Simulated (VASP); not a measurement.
# C in VASP: settings compared

C is run at these levels: PBE, r2SCAN; tasks: single point.

Program: VASP 6.6.1. These are calculated values, not measurements. Logs are shortened: lines on timing, memory, paths and dates and some standing lists are left out, and cuts for length are marked.

### 1 The cell of the first run

The cell holds a slab with vacuum, 2 atoms: a = 2.467 Å, b = 2.467 Å, c = 23.800 Å, α = 90.00°, β = 90.00°, γ = 120.00°.

### 2 Single point, PBE

Input file INCAR:

```
SYSTEM = C
PREC = Accurate
ENCUT = 520
EDIFF = 1E-6
ISMEAR = 0
SIGMA = 0.05
LREAL = .False.
LASPH = .True.
NELM = 120
ALGO = Normal
ISIF = 2
LWAVE = .False.
LCHARG = .False.
LDIPOL = .True.
IDIPOL = 3
DIPOL = 0.5 0.5 0.420
GGA = PE
NBANDS = 11
GGA_COMPAT = .False.
NELMDL = -8
```

Input file KPOINTS:

```
regular mesh
0
Gamma
  15 15 1
  0 0 0
```

Input file POSCAR:

```
C
1.0
    2.4665518604      0.0000000000      0.0000000000
   -1.2332759302      2.1360965709      0.0000000000
    0.0000000000      0.0000000000     23.8000000000
C
2
Direct
    0.0000000000      0.0000000000      0.4201680672
    0.6666666667      0.3333333333      0.4201680672
```

Potentials or basis: VASP PAW PBE potentials, release 64 (C).

The run is started by

```console
cat potpaw_PBE.64/C/POTCAR > POTCAR
mpirun -np 1 vasp_std > vasp.out
```

OUTCAR:

```text
SYSTEM = C
   PREC = Accurate
   ENCUT = 520
   EDIFF = 1E-6
   ISMEAR = 0
   LREAL = .False.
   LASPH = .True.
   NELM = 120
   ISIF = 2
   GGA = PE
   NELMDL = -8

 ion  position               nearest neighbor table
   1  0.000  0.000  0.420-   2 1.42   2 1.42   2 1.42
   2  0.667  0.333  0.420-   1 1.42   1 1.42   1 1.42

  LATTYP: Found a hexagonal cell.
 ALAT       =     2.4665518604
 C/A-ratio  =     9.6490977474

  Lattice vectors:

 A1 = (   2.4665518604,   0.0000000000,   0.0000000000)
 A2 = (  -1.2332759302,   2.1360965709,   0.0000000000)
 A3 = (   0.0000000000,   0.0000000000,  23.8000000000)

Analysis of symmetry for initial positions (statically):
=====================================================================
 Subroutine PRICEL returns:
 Original cell was already a primitive cell.

 Routine SETGRP: Setting up the symmetry group for a
 hexagonal supercell.

 Subroutine GETGRP returns: Found 24 space group operations
 (whereof  6 operations were pure point group operations)
 out of a pool of 24 trial point group operations.

The static configuration has the point symmetry C_3v.
 The point group associated with its full space group is D_6h.

Analysis of symmetry for dynamics (positions and initial velocities):
=====================================================================
 Subroutine PRICEL returns:
 Original cell was already a primitive cell.

 Routine SETGRP: Setting up the symmetry group for a
 hexagonal supercell.

 Subroutine GETGRP returns: Found 24 space group operations
 (whereof  6 operations were pure point group operations)
 out of a pool of 24 trial point group operations.

The dynamic configuration has the point symmetry C_3v.
 The point group associated with its full space group is D_6h.

 Subroutine INISYM returns: Found 24 space group operations
 (whereof  6 operations are pure point group operations),
 and found     1 'primitive' translations

----------------------------------------------------------------------------------------

                                     Primitive cell

  volume of cell :     125.3973

  direct lattice vectors                    reciprocal lattice vectors
     2.466551860  0.000000000  0.000000000     0.405424275  0.234071814  0.000000000
    -1.233275930  2.136096571  0.000000000     0.000000000  0.468143629  0.000000000
[... 99 lines left out ...]
   EFERMI =   0.00;   METHOD = LEGACY
   ISMEAR =     0;   SIGMA  =   0.05  broadening in eV -4-tet -1-fermi 0-gaus
   EFERMI_NEDOS =   21; number of points for ismear=-14 and -15
   IALGO  =     38    algorithm
   IMIX   =      4    mixing-type and parameters
     AMIX     =   0.40;   BMIX     =  1.00
     AMIX_MAG =   1.60;   BMIX_MAG =  1.00
  volume/ion in A,a.u.               =      62.70       423.11
  Fermi-wavevector in a.u.,A,eV,Ry     =   0.654147  1.236159  5.822049  0.427909
  Thomas-Fermi vector in A             =   1.724613
   LORBIT       =      0    0 simple, 1 ext, 2 COOP (PROOUT), +10 PAW based schemes
   GGA     = PE    functional components
   LHFCALC =     F    Hartree Fock is set to
   AEXX    =    0.0000 exact exchange contribution
   IVDW    =     0    specifies the selected vdW correction
   LEPSILON=     F    determine dielectric tensor
   LRPA    =     F    only Hartree local field effects (RPA)
 non-spin polarized calculation
 Gauss-broadening in eV      SIGMA  =   0.05
  energy-cutoff  :      520.00
  volume of cell :      125.40
 maximum number of plane-waves:      3422
   NGX =  9   NGY =  9   NGZ = 89

 dipolmoment           0.000000      0.000000     -0.000000 electrons x Angstroem

 number of electron       7.9999998 magnetization

 dipolmoment           0.000000      0.000000      0.000000 electrons x Angstroem

 Free energy of the ion-electron system (eV)
  ---------------------------------------------------
  ext. energy  EPLUGINS =         0.00000000
  ---------------------------------------------------
  free energy    TOTEN  =       -18.44861223 eV

  energy without entropy =      -18.44811073  energy(sigma->0) =      -18.44836148

 E-fermi :  -2.9848     XC(G=0):  -1.8280

 val. band max:       -2.9848171961   @ k =   0.3333   0.3333   0.0000
 cond. band min:      -2.9848171931   @ k =   0.3333   0.3333   0.0000
 fundamental gap:      0.0000000029
 Fermi energy:        -2.9848171947

 k-point     1 :       0.0000    0.0000    0.0000
  band No.  band energies     occupation
      1     -22.5018      2.00000
      2     -10.5974      2.00000
      3      -6.0312      2.00000
      4      -6.0312      2.00000
      5       0.2790      0.00000
      6       1.0554      0.00000
      7       1.3412      0.00000
      8       1.9244      0.00000
      9       2.2740      0.00000
     10       3.3738      0.00000
     11       3.8400      0.00000
[... 309 lines left out ...]
 k-point    24 :       0.4000    0.2000    0.0000
  band No.  band energies     occupation
      1     -16.6570      2.00000
      2     -15.6656      2.00000
      3     -11.8278      2.00000
      4      -4.4852      2.00000
      5      -1.6870      0.00000
      6       7.8137      0.00000
      7       8.3378      0.00000
      8       8.9153      0.00000
      9       9.1439      0.00000
     10      10.1387      0.00000
     11      10.5449      0.00000

 [... further k-points ...]

------------------------ aborting loop because EDIFF is reached ----------------------------------------

 vacuum level on the upper side and lower side of the slab       (xc-potential included)        -0.010        -0.009

  FORCE on cell =-STRESS in cart. coord.  units (eV):
  Direction    XX          YY          ZZ          XY          YZ          ZX
  --------------------------------------------------------------------------------------
  -------------------------------------------------------------------------------------
  Total        0.0766611      0.0766611     -0.0107141     -0.0000000     -0.0000000      0.0000000
  in kB        0.9794848      0.9794848     -0.1368919     -0.0000000     -0.0000000      0.0000000
  external PRESSURE =       0.6073592 kB  Pullay stress =       0.0000000 kB

 VOLUME and BASIS-vectors are now :
 -----------------------------------------------------------------------------
  energy-cutoff  :      520.00
  volume of cell :      125.40
      direct lattice vectors                 reciprocal lattice vectors
     2.466551860  0.000000000  0.000000000     0.405424275  0.234071814  0.000000000
    -1.233275930  2.136096571  0.000000000     0.000000000  0.468143629  0.000000000
     0.000000000  0.000000000 23.800000000     0.000000000  0.000000000  0.042016807

 POSITION                                       TOTAL-FORCE (eV/Angst)
 -----------------------------------------------------------------------------------
      0.00000      0.00000     10.00000         0.000000     -0.000000      0.000000
      1.23328      0.71203     10.00000        -0.000000      0.000000      0.000000
 -----------------------------------------------------------------------------------
    total drift:                               -0.000000     -0.000000      0.000002

  FREE ENERGIE OF THE ION-ELECTRON SYSTEM (eV)
  ---------------------------------------------------
  free  energy   TOTEN  =       -18.4486122329 eV

  energy  without entropy=      -18.4481107310  energy(sigma->0) =      -18.44836148

 vacuum level on the upper side and lower side of the slab         1.252         1.252
```

OSZICAR:

```text
N       E                     dE             d eps       ncg     rms          rms(c)
DAV:   1     0.521201145607E+02    0.52120E+02   -0.32178E+03   618   0.515E+02
DAV:   2    -0.145382552221E+02   -0.66658E+02   -0.54741E+02   834   0.111E+02
DAV:   3    -0.196496658394E+02   -0.51114E+01   -0.50669E+01   837   0.398E+01
[... 14 lines left out ...]
DAV:  18    -0.184485837699E+02   -0.14132E-03   -0.10840E-05   694   0.108E-02    0.301E-03
DAV:  19    -0.184485967122E+02   -0.12942E-04   -0.70178E-07   725   0.381E-03    0.203E-03
DAV:  20    -0.184486102909E+02   -0.13579E-04   -0.25615E-07   671   0.207E-03    0.463E-04
DAV:  21    -0.184486113795E+02   -0.10887E-05   -0.48513E-09   775   0.391E-04    0.176E-04
DAV:  22    -0.184486122329E+02   -0.85337E-06   -0.12393E-08   660   0.329E-04
   1 F= -.18448612E+02 E0= -.18448361E+02  d E =-.501502E-03
```

Run time: 52 s. Hardware: 1 thread of Intel Xeon 8481C, shared host; peak memory 0.23 GiB.

What came out:

| Item | Value |
| --- | --- |
| Free energy | -18.4486 eV |
| Band gap on the k mesh | zero (filled and empty bands touch) |

### 3 Single point, r2SCAN

This run uses another cell than the first one.

Input file POSCAR:

```
C
1.0
    2.4558799820      0.0000000000      0.0000000000
   -1.2279399910      2.1268544530      0.0000000000
    0.0000000000      0.0000000000     20.0000000000
C
2
Direct
    0.0000000000      0.0000000000      0.5000000000
    0.6666666667      0.3333333333      0.5000000000
```

Input file INCAR.step1:

```
SYSTEM = C
  PREC = Accurate
  ENCUT = 580
  ISMEAR = 0
  SIGMA = 0.05
  LREAL = .FALSE.
  LASPH = .TRUE.
  NELM = 120
  LDIPOL = .TRUE.
  IDIPOL = 3
  DIPOL = 0.5 0.5 0.500
  NBANDS = 11
  GGA = PE
  ALGO = Normal
  EDIFF = 1E-5
  LWAVE = .TRUE.
  LCHARG = .FALSE.
  GGA_COMPAT = .FALSE.
  NELMDL = -8
```

Input file INCAR.step2:

```
SYSTEM = C
  PREC = Accurate
  ENCUT = 580
  EDIFF = 1E-6
  ISMEAR = 0
  SIGMA = 0.05
  LREAL = .FALSE.
  LASPH = .TRUE.
  NELM = 120
  ALGO = Normal
  ISIF = 2
  LWAVE = .FALSE.
  LCHARG = .FALSE.
  LDIPOL = .TRUE.
  IDIPOL = 3
  DIPOL = 0.5 0.5 0.500
  METAGGA = R2SCAN
  LMIXTAU = .TRUE.
  NBANDS = 11
  ISTART = 1
  GGA_COMPAT = .FALSE.
```

Input file KPOINTS:

```
Automatic mesh
0
G
  15 15 1
  0 0 0
```

Potentials or basis: VASP PAW PBE potentials, release 64 (C).

The run is started by

```console
cat potpaw_PBE.64/C/POTCAR > POTCAR
cp INCAR.step1 INCAR
mpirun -np 1 vasp_std > vasp.out
cp INCAR.step2 INCAR
mpirun -np 1 vasp_std > vasp.out
```

Wall time 3.5 min (1 thread of Intel Xeon 8481C, shared host); peak memory 0.25 GiB.

It converged, with:

| Quantity | Value |
| --- | --- |
| Free energy | -19.8439 eV |
| Band gap on the k mesh | zero (filled and empty bands touch) |

Levels at points of the mesh, in eV from the Fermi level:
```tsv
k point	band 2	band 3	band 4	band 5	band 6	band 7
(0.00, 0.00, 0.00)	-8.15	-3.24	-3.24	3.63	4.36	4.51
```

Caveat: the PAW data sets were made with another functional, which shifts forces and pressure a little.
